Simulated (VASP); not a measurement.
# Zr4Si3 (I-43m) in VASP: notebook

Zr4Si3 is run at these levels: PBE; tasks: single point, relaxation of cell and atoms.

All numbers are computed with VASP 6.6.1; they aren't measurements. Logs are shortened: lines on timing, memory, paths and dates and some standing lists are left out, and cuts for length are marked.

### Step 1. The cell of the first run

It takes space group I-43m (No. 217, cubic). The conventional cell has a = 6.467 Å, b = 6.467 Å, c = 6.467 Å, α = 90.00°, β = 90.00°, γ = 90.00°. Within 3.7 Å of Zr (site symmetry 3m) lie 6 Si at 2.66 to 3.04 Å and 9 Zr at 3.37 to 3.62 Å. Within 3.5 Å of Si (site symmetry -42m) lie 8 Zr at 2.66 to 3.04 Å and 4 Si at 3.23 Å.

The cell was generated, and may not be a known phase.

### Step 2. Single point, PBE

Contents of INCAR:

```
SYSTEM = Zr4Si3
PREC = Accurate
ENCUT = 520
EDIFF = 1E-6
ISMEAR = 0
SIGMA = 0.2
LREAL = .False.
LASPH = .True.
NELM = 80
ALGO = Normal
ISIF = 2
LWAVE = .False.
LCHARG = .True.
GGA = PE
LELF = .True.
LVHAR = .True.
NBANDS = 39
```

Contents of KPOINTS:

```
regular mesh
0
Gamma
  4 4 4
  0 0 0
```

Contents of POSCAR:

```
Zr4Si3
1.0
   -3.2337032775      3.2337032775      3.2337032775
    3.2337032775     -3.2337032775      3.2337032775
    3.2337032775      3.2337032775     -3.2337032775
Zr Si
4 3
Direct
    0.6038911658      0.6038911658      0.6038911658
    0.0000000000      0.0000000000      0.3961088342
    0.0000000000      0.3961088342      0.0000000000
    0.3961088342      0.0000000000      0.0000000000
    0.0000000000      0.5000000000      0.5000000000
    0.5000000000      0.0000000000      0.5000000000
    0.5000000000      0.5000000000      0.0000000000
```

Potentials or basis: VASP PAW PBE potentials, release 64 (Zr_sv, Si).

Run with:

```sh
cat potpaw_PBE.64/Zr_sv/POTCAR potpaw_PBE.64/Si/POTCAR > POTCAR
mpirun -np 1 vasp_std > vasp.out
```

OUTCAR:

```text
SYSTEM = Zr4Si3
   PREC = Accurate
   ENCUT = 520
   EDIFF = 1E-6
   ISMEAR = 0
   LREAL = .False.
   LASPH = .True.
   NELM = 80
   ISIF = 2
   GGA = PE

 ion  position               nearest neighbor table
   1  0.604  0.604  0.604-   5 2.66   6 2.66   7 2.66   7 3.04   6 3.04   5 3.04   3 3.37   4 3.37
                             4 3.37   3 3.37   2 3.37   2 3.37   4 3.62   3 3.62   2 3.62
   2  0.000  0.000  0.396-   5 2.66   6 2.66   7 2.66   5 3.04   6 3.04   7 3.04   4 3.37   4 3.37
                             3 3.37   3 3.37   1 3.37   1 3.37   1 3.62   3 3.62   4 3.62
   3  0.000  0.396  0.000-   5 2.66   6 2.66   7 2.66   5 3.04   7 3.04   6 3.04   2 3.37   1 3.37
                             2 3.37   1 3.37   4 3.37   4 3.37   2 3.62   4 3.62   1 3.62
   4  0.396  0.000  0.000-   6 2.66   5 2.66   7 2.66   6 3.04   7 3.04   5 3.04   2 3.37   1 3.37
                             2 3.37   1 3.37   3 3.37   3 3.37   3 3.62   2 3.62   1 3.62
   5  0.000  0.500  0.500-   1 2.66   4 2.66   3 2.66   2 2.66   1 3.04   2 3.04   3 3.04   4 3.04

   6  0.500  0.000  0.500-   1 2.66   3 2.66   4 2.66   2 2.66   4 3.04   2 3.04   1 3.04   3 3.04

   7  0.500  0.500  0.000-   1 2.66   2 2.66   4 2.66   3 2.66   4 3.04   1 3.04   3 3.04   2 3.04

  LATTYP: Found a body centered cubic cell.
 ALAT       =     6.4674065550

  Lattice vectors:

 A1 = (  -3.2337032775,   3.2337032775,   3.2337032775)
 A2 = (   3.2337032775,  -3.2337032775,   3.2337032775)
 A3 = (   3.2337032775,   3.2337032775,  -3.2337032775)

Analysis of symmetry for initial positions (statically):
=====================================================================
 Subroutine PRICEL returns:
 Original cell was already a primitive cell.

 Routine SETGRP: Setting up the symmetry group for a
 body centered cubic supercell.

 Subroutine GETGRP returns: Found 24 space group operations
 (whereof 24 operations were pure point group operations)
 out of a pool of 48 trial point group operations.

The static configuration has the point symmetry T_d .

Analysis of symmetry for dynamics (positions and initial velocities):
=====================================================================
 Subroutine PRICEL returns:
 Original cell was already a primitive cell.

 Routine SETGRP: Setting up the symmetry group for a
 body centered cubic supercell.

 Subroutine GETGRP returns: Found 24 space group operations
 (whereof 24 operations were pure point group operations)
 out of a pool of 48 trial point group operations.

The dynamic configuration has the point symmetry T_d .

 Subroutine INISYM returns: Found 24 space group operations
 (whereof 24 operations are pure point group operations),
 and found     1 'primitive' translations

----------------------------------------------------------------------------------------

                                     Primitive cell

  volume of cell :     135.2572

  direct lattice vectors                    reciprocal lattice vectors
    -3.233703278  3.233703278  3.233703278     0.000000000  0.154621484  0.154621484
     3.233703278 -3.233703278  3.233703278     0.154621484  0.000000000  0.154621484
     3.233703278  3.233703278 -3.233703278     0.154621484  0.154621484  0.000000000

  length of vectors
     5.600938373  5.600938373  5.600938373     0.218667800  0.218667800  0.218667800

  position of ions in fractional coordinates (direct lattice)
     0.603891166  0.603891166  0.603891166
     0.000000000  0.000000000  0.396108834
     0.000000000  0.396108834  0.000000000
     0.396108834  0.000000000  0.000000000
     0.000000000  0.500000000  0.500000000
     0.500000000  0.000000000  0.500000000
     0.500000000  0.500000000  0.000000000

  ion indices of the primitive-cell ions
   primitive index   ion index
                 1           1
                 2           2
                 3           3
                 4           4
                 5           5
                 6           6
                 7           7

----------------------------------------------------------------------------------------

 KPOINTS: regular mesh

Automatic generation of k-mesh.
 Grid dimensions read from file:
 generate k-points for:    4    4    4

 Generating k-lattice:

  Cartesian coordinates                     Fractional coordinates (reciprocal lattice)
     0.000000000  0.038655371  0.038655371     0.250000000  0.000000000  0.000000000
     0.038655371  0.000000000  0.038655371     0.000000000  0.250000000  0.000000000
     0.038655371  0.038655371  0.000000000     0.000000000  0.000000000  0.250000000

  Length of vectors
     0.054666950  0.054666950  0.054666950

  Shift w.r.t. Gamma in fractional coordinates (k-lattice)
     0.000000000  0.000000000  0.000000000

 Subroutine IBZKPT returns following result:
 ===========================================

 Found      8 irreducible k-points:

 Following reciprocal coordinates:
            Coordinates               Weight
  0.000000  0.000000  0.000000      1.000000
  0.250000  0.000000  0.000000     12.000000
  0.500000  0.000000  0.000000      6.000000
  0.250000  0.250000  0.000000     24.000000
  0.250000  0.250000  0.250000      2.000000
 -0.250000  0.250000  0.250000      6.000000
  0.500000  0.500000  0.250000     12.000000
  0.500000  0.500000  0.500000      1.000000
   k-points           NKPTS =      8   k-points in BZ     NKDIM =      8   number of bands    NBANDS=     39
   number of dos      NEDOS =    301   number of ions     NIONS =      7
   total plane-waves  NPLWV =  74088
   dimension x,y,z NGX =    42 NGY =   42 NGZ =   42
   dimension x,y,z NGXF=    84 NGYF=   84 NGZF=   84
   ions per type =               4   3
   NGX,Y,Z   is equivalent  to a cutoff of  12.47, 12.47, 12.47 a.u.
   NGXF,Y,Z  is equivalent  to a cutoff of  24.93, 24.93, 24.93 a.u.
 SYSTEM =  Zr4Si3
   PREC   = accura    normal or accurate (medium, high low for compatibility)
   ISTART =      0    job   : 0-new  1-cont  2-samecut
   ICHARG =      2    charge: 1-file 2-atom 10-const
   ISPIN  =      1    spin polarized calculation?
   LNONCOLLINEAR =      F non collinear calculations
   LSORBIT =      F    spin-orbit coupling
   LASPH  =      T    aspherical Exc in radial PAW
   ENCUT  =  520.0 eV  38.22 Ry    6.18 a.u.  10.41 10.41 10.41*2*pi/ulx,y,z
   NELM   =     80;   NELMIN=  2; NELMDL= -5     # of ELM steps
   EDIFF  = 0.1E-05   stopping-criterion for ELM
   LREAL  =      F    real-space projection
   EDIFFG = 0.1E-04   stopping-criterion for IOM
   NSW    =      0    number of steps for IOM
   IBRION =     -1    ionic relax: 0-MD 1-quasi-New 2-CG
   NFREE  =      0    steps in history (QN), initial steepest desc. (CG)
   ISIF   =      2    stress and relaxation
   ISYM   =      2    0-nonsym 1-usesym 2-fastsym
   POTIM  = 0.5000    time-step for ionic-motion
   TEBEG  =    0.0;   TEEND  =   0.0 temperature during run
   PSTRESS=    0.0 pullay stress
   NELECT =      60.0000    total number of electrons
   NUPDOWN=      -1.0000    fix difference up-down
   EMIN   =  10.00;   EMAX   =-10.00  energy-range for DOS
   EFERMI =   0.00;   METHOD = LEGACY
   ISMEAR =     0;   SIGMA  =   0.20  broadening in eV -4-tet -1-fermi 0-gaus
   EFERMI_NEDOS =   21; number of points for ismear=-14 and -15
   IALGO  =     38    algorithm
   IMIX   =      4    mixing-type and parameters
     AMIX     =   0.40;   BMIX     =  1.00
     AMIX_MAG =   1.60;   BMIX_MAG =  1.00
  volume/ion in A,a.u.               =      19.32       130.39
  Fermi-wavevector in a.u.,A,eV,Ry     =   1.248548  2.359413 21.209727  1.558871
  Thomas-Fermi vector in A             =   2.382629
   LORBIT       =      0    0 simple, 1 ext, 2 COOP (PROOUT), +10 PAW based schemes
   GGA     = PE    functional components
   LHFCALC =     F    Hartree Fock is set to
   AEXX    =    0.0000 exact exchange contribution
   IVDW    =     0    specifies the selected vdW correction
   LEPSILON=     F    determine dielectric tensor
   LRPA    =     F    only Hartree local field effects (RPA)
 non-spin polarized calculation
 Gauss-broadening in eV      SIGMA  =   0.20
  energy-cutoff  :      520.00
  volume of cell :      135.26
 maximum number of plane-waves:      3658
 NGX is ok and might be reduce to    42

 number of electron      59.9999998 magnetization

 Free energy of the ion-electron system (eV)
  ---------------------------------------------------
  ext. energy  EPLUGINS =         0.00000000
  ---------------------------------------------------
  free energy    TOTEN  =       -54.23401012 eV

  energy without entropy =      -54.12322661  energy(sigma->0) =      -54.17861837

 E-fermi :   9.1221     XC(G=0): -11.1217

 val. band max:        9.0302822114   @ k =   0.2500   0.0000   0.0000
 cond. band min:       9.1375399896   @ k =   0.2500   0.2500   0.2500
 fundamental gap:      0.1072577782
 Fermi energy:         9.1221330874

 k-point     1 :       0.0000    0.0000    0.0000
  band No.  band energies     occupation
      1     -39.5235      2.00000
      2     -39.4603      2.00000
      3     -39.4603      2.00000
      4     -39.4603      2.00000
      5     -17.7259      2.00000
      6     -17.7259      2.00000
[... 31 lines left out ...]
     38      11.8756      0.00000
     39      11.8756      0.00000

 k-point     2 :       0.2500    0.0000    0.0000
  band No.  band energies     occupation
      1     -39.5133      2.00000
      2     -39.4682      2.00000
      3     -39.4624      2.00000
      4     -39.4604      2.00000
      5     -17.7534      2.00000
      6     -17.7511      2.00000
[... 31 lines left out ...]
     38      11.8441      0.00000
     39      12.2214      0.00000

 k-point     3 :       0.5000    0.0000    0.0000
  band No.  band energies     occupation
      1     -39.4925      2.00000
      2     -39.4868      2.00000
      3     -39.4644      2.00000
      4     -39.4606      2.00000
      5     -17.7657      2.00000
      6     -17.7560      2.00000
[... 31 lines left out ...]
     38      11.6918      0.00000
     39      11.7802      0.00000

 k-point     4 :       0.2500    0.2500    0.0000
  band No.  band energies     occupation
      1     -39.4969      2.00000
      2     -39.4758      2.00000
      3     -39.4735      2.00000
      4     -39.4582      2.00000
      5     -17.7491      2.00000
      6     -17.7429      2.00000
[... 31 lines left out ...]
     38      11.7306      0.00000
     39      12.2206      0.00000

 k-point     5 :       0.2500    0.2500    0.2500
  band No.  band energies     occupation
      1     -39.4833      2.00000
      2     -39.4737      2.00000
      3     -39.4737      2.00000
      4     -39.4737      2.00000
      5     -17.6816      2.00000
      6     -17.6816      2.00000
[... 31 lines left out ...]
     38      11.8714      0.00000
     39      11.8714      0.00000

 k-point     6 :      -0.2500    0.2500    0.2500
  band No.  band energies     occupation
      1     -39.5055      2.00000
      2     -39.4733      2.00000
      3     -39.4733      2.00000
      4     -39.4522      2.00000
      5     -17.7802      2.00000
      6     -17.7747      2.00000
[... 31 lines left out ...]
     38      11.5255      0.00000
     39      12.3478      0.00000

 k-point     7 :       0.5000    0.5000    0.2500
  band No.  band energies     occupation
      1     -39.4895      2.00000
      2     -39.4866      2.00000
      3     -39.4789      2.00000
      4     -39.4492      2.00000
      5     -17.8025      2.00000
      6     -17.7711      2.00000
[... 31 lines left out ...]
     38      11.6420      0.00000
     39      11.9302      0.00000

 k-point     8 :       0.5000    0.5000    0.5000
  band No.  band energies     occupation
      1     -39.4863      2.00000
      2     -39.4863      2.00000
      3     -39.4863      2.00000
      4     -39.4450      2.00000
      5     -17.8297      2.00000
      6     -17.8297      2.00000
[... 31 lines left out ...]
     38      12.0724      0.00000
     39      12.2996      0.00000

------------------------ aborting loop because EDIFF is reached ----------------------------------------

  FORCE on cell =-STRESS in cart. coord.  units (eV):
  Direction    XX          YY          ZZ          XY          YZ          ZX
  --------------------------------------------------------------------------------------
  -------------------------------------------------------------------------------------
  Total       -0.3431076     -0.3431076     -0.3431076     -0.0000000      0.0000000     -0.0000000
  in kB       -4.0642496     -4.0642496     -4.0642496     -0.0000000      0.0000000     -0.0000000
  external PRESSURE =      -4.0642496 kB  Pullay stress =       0.0000000 kB

 VOLUME and BASIS-vectors are now :
 -----------------------------------------------------------------------------
  energy-cutoff  :      520.00
  volume of cell :      135.26
      direct lattice vectors                 reciprocal lattice vectors
    -3.233703278  3.233703278  3.233703278     0.000000000  0.154621484  0.154621484
     3.233703278 -3.233703278  3.233703278     0.154621484  0.000000000  0.154621484
     3.233703278  3.233703278 -3.233703278     0.154621484  0.154621484  0.000000000

 POSITION                                       TOTAL-FORCE (eV/Angst)
 -----------------------------------------------------------------------------------
      1.95280      1.95280      1.95280        -0.019893     -0.019893     -0.019893
      1.28090      1.28090     -1.28090         0.019893      0.019893     -0.019893
      1.28090     -1.28090      1.28090         0.019893     -0.019893      0.019893
     -1.28090      1.28090      1.28090        -0.019893      0.019893      0.019893
      3.23370      0.00000      0.00000         0.000000     -0.000000      0.000000
      0.00000      3.23370      0.00000         0.000000     -0.000000     -0.000000
      0.00000      0.00000      3.23370         0.000000     -0.000000      0.000000
 -----------------------------------------------------------------------------------
    total drift:                               -0.000001     -0.000001     -0.000001

  FREE ENERGIE OF THE ION-ELECTRON SYSTEM (eV)
  ---------------------------------------------------
  free  energy   TOTEN  =       -54.2340101205 eV

  energy  without entropy=      -54.1232266146  energy(sigma->0) =      -54.17861837
```

Run time: 28 s. Hardware: 1 thread of Intel Xeon 6975P-C (Granite Rapids), shared host; peak memory 0.25 GiB.

What came out:

* Free energy: -54.2340 eV
* Pressure: -0.4 GPa
* Largest force: 0.034 eV/Å
* Band gap on the k mesh: zero (bands 30 and 31 overlap by 1.12 eV)

Forces on the atoms (eV/Å):
```
Zr  -0.020 -0.020 -0.020
Zr   0.020  0.020 -0.020
Zr   0.020 -0.020  0.020
Zr  -0.020  0.020  0.020
Si   0.000  0.000  0.000
Si   0.000  0.000  0.000
Si   0.000  0.000  0.000
```

### Step 3. Single point, PBE

This run uses another cell than the first one, of 19.25 Å³/atom.

Contents of INCAR:

```
  PREC = Accurate
  ENCUT = 520
  EDIFF = 1E-6
  ISMEAR = 0
  SIGMA = 0.1
  LREAL = F
  LASPH = T
  NELM = 60
  ALGO = Fast
  ISIF = 2
  LWAVE = F
  LCHARG = T
  GGA = PE
  LELF = T
  LVHAR = T
  NBANDS = 39
```

Contents of KPOINTS:

```
Automatic mesh
0
Gamma
  8 8 8
```

Contents of POSCAR:

```
Zr4Si3
1.0
   -3.2295483146      3.2295483146      3.2295483146
    3.2295483146     -3.2295483146      3.2295483146
    3.2295483146      3.2295483146     -3.2295483146
Zr Si
4 3
Direct
    0.6036003312      0.6036003312      0.6036003312
    0.0000000000      0.0000000000      0.3963996688
    0.0000000000      0.3963996688      0.0000000000
    0.3963996688      0.0000000000      0.0000000000
    0.0000000000      0.5000000000      0.5000000000
    0.5000000000      0.0000000000      0.5000000000
    0.5000000000      0.5000000000      0.0000000000
```

Potentials or basis: VASP PAW PBE potentials, release 64 (Zr_sv, Si).

Run with:

```sh
cat potpaw_PBE.64/Zr_sv/POTCAR potpaw_PBE.64/Si/POTCAR > POTCAR
mpirun -np 1 vasp_std > vasp.out
```

Run time: 2.3 min. Hardware: 1 thread of Intel Xeon 6975P-C (Granite Rapids), shared host; peak memory 0.32 GiB.

The run converged. Its results:

- Free energy: -54.1858 eV
- Pressure: 0.0 GPa
- Band gap on the k mesh: zero (bands 30 and 31 overlap by 1.12 eV)

Forces on the atoms (eV/Å):
```
Zr   0.002  0.002  0.002
Zr  -0.002 -0.002  0.002
Zr  -0.002  0.002 -0.002
Zr   0.002 -0.002 -0.002
Si   0.000  0.000  0.000
Si   0.000  0.000  0.000
Si   0.000  0.000  0.000
```

Levels at points of the mesh, in eV from the Fermi level:
| k point | band 26 | band 27 | band 28 | band 29 | band 30 | band 31 | band 32 | band 33 | band 34 | band 35 |
| --- | --- | --- | --- | --- | --- | --- | --- | --- | --- | --- |
| (0.00, 0.00, 0.00) | -1.74 | -1.18 | -1.18 | -1.18 | -0.47 | -0.47 | 1.68 | 1.68 | 1.68 | 1.88 |
| (0.50, 0.00, 0.00) | -1.68 | -1.31 | -1.08 | -0.50 | -0.13 | 0.60 | 0.77 | 0.83 | 1.20 | 2.13 |
| (0.50, 0.50, 0.50) | -0.16 | -0.16 | -0.16 | 0.32 | 0.64 | 0.64 | 0.64 | 1.07 | 1.07 | 1.07 |

(Continued in part 2 of 2.)

The gap in the log of VASP goes by the Fermi energy; the results here count the filled bands.